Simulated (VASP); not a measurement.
# SiO2 in VASP: a series of runs

Runs on SiO2. Level: PBE+D3(BJ). Tasks: single point.

Everything below comes from runs of VASP 6.6.1. Logs are shortened: lines on timing, memory, paths and dates and some standing lists are left out, and cuts for length are marked.

## (1) The cell of the first run

The cell holds a slab with vacuum, 24 atoms: a = 4.206 Å, b = 4.206 Å, c = 23.380 Å, α = 90.00°, β = 90.00°, γ = 90.00°.

## (2) Single point, PBE+D3(BJ)

INCAR

```
ALGO = Normal
DIPOL = 0.5 0.5 0.500
EDIFF = 1E-6
ENCUT = 520
GGA = PE
GGA_COMPAT = False
IDIPOL = 3
ISIF = 2
ISMEAR = 0
IVDW = 12
LASPH = True
LCHARG = False
LDIPOL = True
LREAL = False
LWAVE = False
NBANDS = 82
NELM = 120
NELMDL = -8
PREC = Accurate
SIGMA = 0.03
```

KPOINTS

```
k-points
0
Gamma
  4 4 1
```

POSCAR

```
SiO2
1.0
    4.2055969153      0.0000000000      0.0000000000
    0.0000000000      4.2055969153      0.0000000000
    0.0000000000      0.0000000000     23.3797859603
Si O
8 16
Direct
    0.0000000000      0.0000000000      0.3089576391
    0.5000000000      0.5000000000      0.3479941026
    0.0000000000      0.0000000000      0.4175778001
    0.5000000000      0.5000000000      0.4685332343
    0.0000000000      0.0000000000      0.5314667706
    0.5000000000      0.5000000000      0.5824222042
    0.0000000000      0.0000000000      0.6520059107
    0.5000000000      0.5000000000      0.6910423667
    0.7262435486      0.7262435486      0.2931955877
    0.2737564514      0.2737564514      0.2931955877
    0.7962114232      0.2037885768      0.3581033288
    0.2037885768      0.7962114232      0.3581033288
    0.6962710144      0.6962710144      0.4124142317
    0.3037289856      0.3037289856      0.4124142317
    0.8052329367      0.1947670633      0.4724234915
    0.1947670633      0.8052329367      0.4724234915
    0.6947670555      0.6947670555      0.5275764981
    0.3052329445      0.3052329445      0.5275764981
    0.8037289412      0.1962710588      0.5875857590
    0.1962710588      0.8037289412      0.5875857590
    0.7037885695      0.7037885695      0.6418966605
    0.2962114305      0.2962114305      0.6418966605
    0.7737564958      0.2262435042      0.7068044285
    0.2262435042      0.7737564958      0.7068044285
```

Potentials or basis: VASP PAW PBE potentials, release 64 (Si, O).

Launch:

```console
$ cat potpaw_PBE.64/Si/POTCAR potpaw_PBE.64/O/POTCAR > POTCAR
$ mpirun -np 1 vasp_std > vasp.out
```

OUTCAR:

```text
EDIFF = 1E-6
   ENCUT = 520
   GGA = PE
   ISIF = 2
   ISMEAR = 0
   IVDW = 12
   LASPH = True
   LREAL = False
   NELM = 120
   NELMDL = -8
   PREC = Accurate
 IVDW          = 12

 ion  position               nearest neighbor table
   1  0.000  0.000  0.309-   9 1.67  10 1.67  11 1.67  12 1.67   3 2.54   2 3.11   2 3.11   2 3.11
                             2 3.11
   2  0.500  0.500  0.348-  11 1.78  12 1.78   9 1.86  10 1.86  13 1.91  14 1.91   4 2.82   1 3.11
                             1 3.11   1 3.11   1 3.11
   3  0.000  0.000  0.418-  15 1.73  16 1.73  13 1.81  14 1.81  11 1.84  12 1.84   1 2.54   5 2.66
[... 13 lines left out ...]
  11  0.796  0.204  0.358-   1 1.67   2 1.78   3 1.84
  12  0.204  0.796  0.358-   1 1.67   2 1.78   3 1.84
  13  0.696  0.696  0.412-   4 1.76   3 1.81   2 1.91
  14  0.304  0.304  0.412-   4 1.76   3 1.81   2 1.91
  15  0.805  0.195  0.472-   3 1.73   5 1.80   4 1.82
  16  0.195  0.805  0.472-   3 1.73   5 1.80   4 1.82
  17  0.695  0.695  0.528-   6 1.73   4 1.80   5 1.82
  18  0.305  0.305  0.528-   6 1.73   4 1.80   5 1.82
  19  0.804  0.196  0.588-   5 1.76   6 1.81   7 1.91
  20  0.196  0.804  0.588-   5 1.76   6 1.81   7 1.91
  21  0.704  0.704  0.642-   8 1.67   7 1.78   6 1.84
  22  0.296  0.296  0.642-   8 1.67   7 1.78   6 1.84
  23  0.774  0.226  0.707-   8 1.67   7 1.86
  24  0.226  0.774  0.707-   8 1.67   7 1.86

  LATTYP: Found a simple tetragonal cell.
 ALAT       =     4.2055969153
 C/A-ratio  =     5.5592075111

  Lattice vectors:

 A1 = (   4.2055969153,   0.0000000000,   0.0000000000)
 A2 = (   0.0000000000,   4.2055969153,   0.0000000000)
 A3 = (   0.0000000000,   0.0000000000,  23.3797859603)

Analysis of symmetry for initial positions (statically):
=====================================================================
 Subroutine PRICEL returns:
 Original cell was already a primitive cell.

 Routine SETGRP: Setting up the symmetry group for a
 simple tetragonal supercell.

 Subroutine GETGRP returns: Found  8 space group operations
 (whereof  4 operations were pure point group operations)
 out of a pool of 16 trial point group operations.

The static configuration has the point symmetry C_2v.
 The point group associated with its full space group is D_2d.

Analysis of symmetry for dynamics (positions and initial velocities):
=====================================================================
 Subroutine PRICEL returns:
 Original cell was already a primitive cell.

 Routine SETGRP: Setting up the symmetry group for a
 simple tetragonal supercell.

 Subroutine GETGRP returns: Found  8 space group operations
 (whereof  4 operations were pure point group operations)
 out of a pool of 16 trial point group operations.

[... 142 lines left out ...]
   EFERMI_NEDOS =   21; number of points for ismear=-14 and -15
   IALGO  =     38    algorithm
   IMIX   =      4    mixing-type and parameters
     AMIX     =   0.40;   BMIX     =  1.00
     AMIX_MAG =   1.60;   BMIX_MAG =  1.00
  volume/ion in A,a.u.               =      17.23       116.27
  Fermi-wavevector in a.u.,A,eV,Ry     =   1.107421  2.092723 16.685940  1.226382
  Thomas-Fermi vector in A             =   2.243935
   LORBIT       =      0    0 simple, 1 ext, 2 COOP (PROOUT), +10 PAW based schemes
   GGA     = PE    functional components
   LHFCALC =     F    Hartree Fock is set to
   AEXX    =    0.0000 exact exchange contribution
   IVDW    =    12    specifies the selected vdW correction
   LEPSILON=     F    determine dielectric tensor
   LRPA    =     F    only Hartree local field effects (RPA)
 non-spin polarized calculation
 Gauss-broadening in eV      SIGMA  =   0.03
  energy-cutoff  :      520.00
  volume of cell :      413.52
 maximum number of plane-waves:     11174
 NGX is ok and might be reduce to    32
   NGX = 15   NGY = 15   NGZ = 87

 dipolmoment           0.000000      0.000000     -0.000000 electrons x Angstroem

 number of electron     127.9999994 magnetization

 dipolmoment           0.000000      0.000000      0.000009 electrons x Angstroem

 Free energy of the ion-electron system (eV)
  ---------------------------------------------------
  ext. energy  EPLUGINS =         0.00000000
  ---------------------------------------------------
  free energy    TOTEN  =      -179.69687695 eV

  energy without entropy =     -179.69687695  energy(sigma->0) =     -179.69687695

 E-fermi :   0.1860     XC(G=0):  -6.3159

 val. band max:        0.0131594183   @ k =   0.0000   0.0000   0.0000
 cond. band min:       2.5512837611   @ k =   0.0000   0.0000   0.0000
 fundamental gap:      2.5381243428
 Fermi energy:         0.1860042199

 k-point     1 :       0.0000    0.0000    0.0000
  band No.  band energies     occupation
      1     -22.0946      2.00000
      2     -21.6658      2.00000
      3     -20.9633      2.00000
      4     -19.6606      2.00000
      5     -19.1881      2.00000
      6     -19.1880      2.00000
[... 463 lines left out ...]
     75       9.5354      0.00000
     76       9.5355      0.00000
 [bands above 76 left out]

------------------------ aborting loop because EDIFF is reached ----------------------------------------

 vacuum level on the upper side and lower side of the slab       (xc-potential included)        -0.177        -0.177

 Edisp (eV)   -4.58610

 E8    (eV) :    -1.6232

  FORCE on cell =-STRESS in cart. coord.  units (eV):
  Direction    XX          YY          ZZ          XY          YZ          ZX
  --------------------------------------------------------------------------------------
  -------------------------------------------------------------------------------------
  Total     -12.12572   -12.12572     0.41173     0.00000     0.00000     0.00000
  in kB     -46.98099   -46.98099     1.59526     0.00000     0.00000     0.00000
  external pressure =      -30.79 kB  Pullay stress =        0.00 kB

 VOLUME and BASIS-vectors are now :
 -----------------------------------------------------------------------------
  energy-cutoff  :      520.00
  volume of cell :      413.52
      direct lattice vectors                 reciprocal lattice vectors
     4.205596915  0.000000000  0.000000000     0.237778375  0.000000000  0.000000000
     0.000000000  4.205596915  0.000000000     0.000000000  0.237778375  0.000000000
     0.000000000  0.000000000 23.379785960     0.000000000  0.000000000  0.042771991

 POSITION                                       TOTAL-FORCE (eV/Angst)
 -----------------------------------------------------------------------------------
      0.00000      0.00000      7.22336        -0.000000      0.000000     -0.051593
      2.10280      2.10280      8.13603        -0.000000      0.000000      0.012179
      0.00000      0.00000      9.76288        -0.000000      0.000000     -0.004909
      2.10280      2.10280     10.95421        -0.000000      0.000000     -0.006539
      0.00000      0.00000     12.42558        -0.000000      0.000000      0.006539
      2.10280      2.10280     13.61691        -0.000000      0.000000      0.004909
[... 16 lines left out ...]
      3.25411      0.95149     16.52494         0.024433     -0.024433      0.016430
      0.95149      3.25411     16.52494        -0.024433      0.024433      0.016430
 -----------------------------------------------------------------------------------
    total drift:                                0.000000      0.000000      0.003214

  FREE ENERGIE OF THE ION-ELECTRON SYSTEM (eV)
  ---------------------------------------------------
  free  energy   TOTEN  =      -184.2829777268 eV

  energy  without entropy=     -184.2829777268  energy(sigma->0) =     -184.28297773

 vacuum level on the upper side and lower side of the slab         6.596         6.596
```

OSZICAR:

```text
N       E                     dE             d eps       ncg     rms          rms(c)
DAV:   1     0.108608510516E+04    0.10861E+04   -0.64160E+04   992   0.140E+03
DAV:   2    -0.803461423876E+02   -0.11664E+04   -0.11209E+04  1304   0.345E+02
DAV:   3    -0.198349919111E+03   -0.11800E+03   -0.11713E+03  1192   0.116E+02
[... 18 lines left out ...]
DAV:  22    -0.179696807927E+03   -0.95336E-04   -0.32016E-06   838   0.458E-03    0.146E-03
DAV:  23    -0.179696865430E+03   -0.57503E-04   -0.23601E-06   816   0.379E-03    0.746E-04
DAV:  24    -0.179696870913E+03   -0.54834E-05   -0.16193E-07   736   0.131E-03    0.564E-04
DAV:  25    -0.179696876650E+03   -0.57370E-05   -0.28609E-07   678   0.142E-03    0.215E-04
DAV:  26    -0.179696876952E+03   -0.30240E-06   -0.38331E-08   720   0.629E-04
   1 F= -.18428298E+03 E0= -.18428298E+03  d E =-.405607E-17
```

stdout:

```text
POSCAR found type information on POSCAR SiO
 POSCAR found :  2 types and      24 ions
 scaLAPACK will be used
 -----------------------------------------------------------------------------
|                                                                             |
|                                                                             |
|     You have a (more or less) 'large supercell' and for larger cells it     |
|     might be more efficient to use real-space projection operators.         |
|     Therefore, try LREAL= Auto in the INCAR file.                           |
|     Mind: For very accurate calculation, you might also keep the            |
|     reciprocal projection scheme (i.e. LREAL=.FALSE.).                      |
|                                                                             |
 -----------------------------------------------------------------------------

 LDA part: xc-table for (Slater+PW92), standard interpolation
 POSCAR, INCAR and KPOINTS ok, starting setup
 FFT: planning ... GRIDC
 FFT: planning ... GRID_SOFT
 FFT: planning ... GRID
 WAVECAR not read
 entering main loop
```

It took 10 min on 1 thread of Oxide Virtual Turin-like, shared host; peak memory 0.47 GiB.

Results:

| Item | Value |
| --- | --- |
| Free energy | -184.2830 eV |
| Largest force | 0.052 eV/Å |
| Band gap on the k mesh | 2.54 eV |
| Dispersion energy per atom | -0.191 eV |

Forces in eV/Å, atoms in the order of the input:
```
Si   0.000  0.000 -0.052
Si   0.000  0.000  0.012
Si   0.000  0.000 -0.005
Si   0.000  0.000 -0.007
Si   0.000  0.000  0.007
Si   0.000  0.000  0.005
Si   0.000  0.000 -0.012
Si   0.000  0.000  0.052
O   -0.024 -0.024 -0.016
O    0.024  0.024 -0.016
O   -0.027  0.027 -0.004
O    0.027 -0.027 -0.004
O    0.002  0.002 -0.013
O   -0.002 -0.002 -0.013
O   -0.011  0.011  0.011
O    0.011 -0.011  0.011
O    0.011  0.011 -0.011
O   -0.011 -0.011 -0.011
O   -0.002  0.002  0.013
O    0.002 -0.002  0.013
O    0.027  0.027  0.004
O   -0.027 -0.027  0.004
O    0.024 -0.024  0.016
O   -0.024  0.024  0.016
```

## (3) Single point, PBE+D3(BJ)

INCAR

```
PREC = Accurate ; ENCUT = 520
EDIFF = 1E-6 ; ISMEAR = 0
SIGMA = 0.03 ; LREAL = False
LASPH = True ; NELM = 120
ALGO = Normal ; ISIF = 2
LWAVE = False ; LCHARG = False
LDIPOL = True ; IDIPOL = 3
DIPOL = 0.5 0.5 0.500 ; GGA = PE
IVDW = 12 ; NBANDS = 82
GGA_COMPAT = False ; NELMDL = -8
```

KPOINTS

```
Automatic mesh
0
Gamma
  6 6 1
```

POSCAR

```
SiO2
1.0
    4.2055969153      0.0000000000      0.0000000000
    0.0000000000      4.2055969153      0.0000000000
    0.0000000000      0.0000000000     23.3797859603
Si O
8 16
Direct
    0.0000000000      0.0000000000      0.3089797286
    0.5000000000      0.5000000000      0.3480258776
    0.0000000000      0.0000000000      0.4176213927
    0.5000000000      0.5000000000      0.4685014578
    0.0000000000      0.0000000000      0.5314985483
    0.5000000000      0.5000000000      0.5823786106
    0.0000000000      0.0000000000      0.6519741216
    0.5000000000      0.5000000000      0.6910202640
    0.7262281350      0.7262281350      0.2932397879
    0.2737718650      0.2737718650      0.2932397879
    0.7961889923      0.2038110077      0.3581148738
    0.2038110077      0.7961889923      0.3581148738
    0.6961894138      0.6961894138      0.4124265053
    0.3038105862      0.3038105862      0.4124265053
    0.8052903600      0.1947096400      0.4724370891
    0.1947096400      0.8052903600      0.4724370891
    0.6947096555      0.6947096555      0.5275629244
    0.3052903445      0.3052903445      0.5275629244
    0.8038106112      0.1961893888      0.5875734842
    0.1961893888      0.8038106112      0.5875734842
    0.7038110275      0.7038110275      0.6418851330
    0.2961889725      0.2961889725      0.6418851330
    0.7737717775      0.2262282225      0.7067602016
    0.2262282225      0.7737717775      0.7067602016
```

Potentials or basis: VASP PAW PBE potentials, release 64 (Si, O).

Launch:

```console
$ cat potpaw_PBE.64/Si/POTCAR potpaw_PBE.64/O/POTCAR > POTCAR
$ mpirun -np 1 vasp_std > vasp.out
```

OUTCAR:

```text
PREC = Accurate
   ENCUT = 520
   EDIFF = 1E-6
   ISMEAR = 0
   LREAL = False
   LASPH = True
   NELM = 120
   ISIF = 2
   GGA = PE
   IVDW = 12
   NELMDL = -8
 IVDW          = 12

 ion  position               nearest neighbor table
   1  0.000  0.000  0.309-   9 1.67  10 1.67  11 1.67  12 1.67   3 2.54   2 3.11   2 3.11   2 3.11
                             2 3.11
   2  0.500  0.500  0.348-  11 1.78  12 1.78   9 1.86  10 1.86  13 1.90  14 1.90   4 2.82   1 3.11
                             1 3.11   1 3.11   1 3.11
   3  0.000  0.000  0.418-  15 1.73  16 1.73  13 1.81  14 1.81  11 1.85  12 1.85   1 2.54   5 2.66
[... 13 lines left out ...]
  11  0.796  0.204  0.358-   1 1.67   2 1.78   3 1.85
  12  0.204  0.796  0.358-   1 1.67   2 1.78   3 1.85
  13  0.696  0.696  0.412-   4 1.76   3 1.81   2 1.90
  14  0.304  0.304  0.412-   4 1.76   3 1.81   2 1.90
  15  0.805  0.195  0.472-   3 1.73   5 1.80   4 1.82
  16  0.195  0.805  0.472-   3 1.73   5 1.80   4 1.82
  17  0.695  0.695  0.528-   6 1.73   4 1.80   5 1.82
  18  0.305  0.305  0.528-   6 1.73   4 1.80   5 1.82
  19  0.804  0.196  0.588-   5 1.76   6 1.81   7 1.90
  20  0.196  0.804  0.588-   5 1.76   6 1.81   7 1.90
  21  0.704  0.704  0.642-   8 1.67   7 1.78   6 1.85
  22  0.296  0.296  0.642-   8 1.67   7 1.78   6 1.85
  23  0.774  0.226  0.707-   8 1.67   7 1.86
  24  0.226  0.774  0.707-   8 1.67   7 1.86
[... 1020 lines left out ...]

 vacuum level on the upper side and lower side of the slab       (xc-potential included)        -0.180        -0.180

 Edisp (eV)   -4.58672

 E8    (eV) :    -1.6234

  FORCE on cell =-STRESS in cart. coord.  units (eV):
  Direction    XX          YY          ZZ          XY          YZ          ZX
  --------------------------------------------------------------------------------------
  -------------------------------------------------------------------------------------
  Total     -12.05319   -12.05319     0.52735     0.00000     0.00000     0.00000
  in kB     -46.69997   -46.69997     2.04323     0.00000     0.00000     0.00000
  external pressure =      -30.45 kB  Pullay stress =        0.00 kB

 VOLUME and BASIS-vectors are now :
 -----------------------------------------------------------------------------
  energy-cutoff  :      520.00
  volume of cell :      413.52
      direct lattice vectors                 reciprocal lattice vectors
     4.205596915  0.000000000  0.000000000     0.237778375  0.000000000  0.000000000
     0.000000000  4.205596915  0.000000000     0.000000000  0.237778375  0.000000000
     0.000000000  0.000000000 23.379785960     0.000000000  0.000000000  0.042771991

 POSITION                                       TOTAL-FORCE (eV/Angst)
 -----------------------------------------------------------------------------------
      0.00000      0.00000      7.22388         0.000000      0.000000     -0.049871
      2.10280      2.10280      8.13677         0.000000      0.000000     -0.001604
      0.00000      0.00000      9.76390         0.000000      0.000000     -0.032600
      2.10280      2.10280     10.95346         0.000000      0.000000      0.018049
      0.00000      0.00000     12.42632         0.000000      0.000000     -0.018049
      2.10280      2.10280     13.61589         0.000000      0.000000      0.032600
[... 16 lines left out ...]
      3.25417      0.95142     16.52390         0.024099     -0.024099      0.021133
      0.95142      3.25417     16.52390        -0.024099      0.024099      0.021133
 -----------------------------------------------------------------------------------
    total drift:                                0.000000      0.000000     -0.000022

  FREE ENERGIE OF THE ION-ELECTRON SYSTEM (eV)
  ---------------------------------------------------
  free  energy   TOTEN  =      -184.2836222472 eV

  energy  without entropy=     -184.2836222472  energy(sigma->0) =     -184.28362225

 vacuum level on the upper side and lower side of the slab         6.609         6.609
```

OSZICAR:

```text
N       E                     dE             d eps       ncg     rms          rms(c)
DAV:   1     0.108685222252E+04    0.10869E+04   -0.64027E+04  1648   0.140E+03
DAV:   2    -0.778475499105E+02   -0.11647E+04   -0.11170E+04  2176   0.344E+02
DAV:   3    -0.198274370982E+03   -0.12043E+03   -0.11954E+03  1968   0.117E+02
[... 18 lines left out ...]
DAV:  22    -0.179696825514E+03   -0.89668E-04   -0.29034E-06  1384   0.419E-03    0.177E-03
DAV:  23    -0.179696888150E+03   -0.62636E-04   -0.27861E-06  1372   0.370E-03    0.849E-04
DAV:  24    -0.179696894283E+03   -0.61331E-05   -0.13561E-07  1256   0.151E-03    0.467E-04
DAV:  25    -0.179696900660E+03   -0.63764E-05   -0.29849E-07  1154   0.132E-03    0.224E-04
DAV:  26    -0.179696900969E+03   -0.30923E-06   -0.35173E-08  1230   0.632E-04
   1 F= -.18428362E+03 E0= -.18428362E+03  d E =-.702768E-14
```

Wall time 17 min (1 thread of Oxide Virtual Turin-like, shared host); peak memory 0.53 GiB.

What came out:

* Free energy: -184.2836 eV
* Largest force: 0.050 eV/Å
* Band gap on the k mesh: 2.54 eV
* Dispersion energy per atom: -0.191 eV

Forces on the atoms (eV/Å):
```
Si   0.000  0.000 -0.050
Si   0.000  0.000 -0.002
Si   0.000  0.000 -0.033
Si   0.000  0.000  0.018
Si   0.000  0.000 -0.018
Si   0.000  0.000  0.033
Si   0.000  0.000  0.002
Si   0.000  0.000  0.050
O   -0.024 -0.024 -0.021
O    0.024  0.024 -0.021
O   -0.023  0.023  0.007
O    0.023 -0.023  0.007
O    0.015  0.015 -0.015
O   -0.015 -0.015 -0.015
O   -0.019  0.019  0.012
O    0.019 -0.019  0.012
O    0.019  0.019 -0.012
O   -0.019 -0.019 -0.012
O   -0.015  0.015  0.015
O    0.015 -0.015  0.015
O    0.023  0.023 -0.007
O   -0.023 -0.023 -0.007
O    0.024 -0.024  0.021
O   -0.024  0.024  0.021
```

Levels at points of the mesh, in eV from the valence-band top:
| k point | band 60 | band 61 | band 62 | band 63 | band 64 | band 65 | band 66 | band 67 | band 68 | band 69 |
| --- | --- | --- | --- | --- | --- | --- | --- | --- | --- | --- |
| (0.00, 0.00, 0.00) | -0.89 | -0.69 | -0.69 | -0.49 | 0.00 | 2.54 | 2.68 | 5.81 | 6.22 | 6.22 |
| (0.50, 0.00, 0.00) | -1.15 | -0.96 | -0.96 | -0.84 | -0.84 | 4.10 | 4.10 | 6.74 | 6.74 | 7.25 |
| (0.50, 0.50, 0.00) | -1.35 | -1.08 | -1.08 | -0.69 | -0.69 | 3.05 | 3.05 | 6.54 | 6.54 | 7.30 |
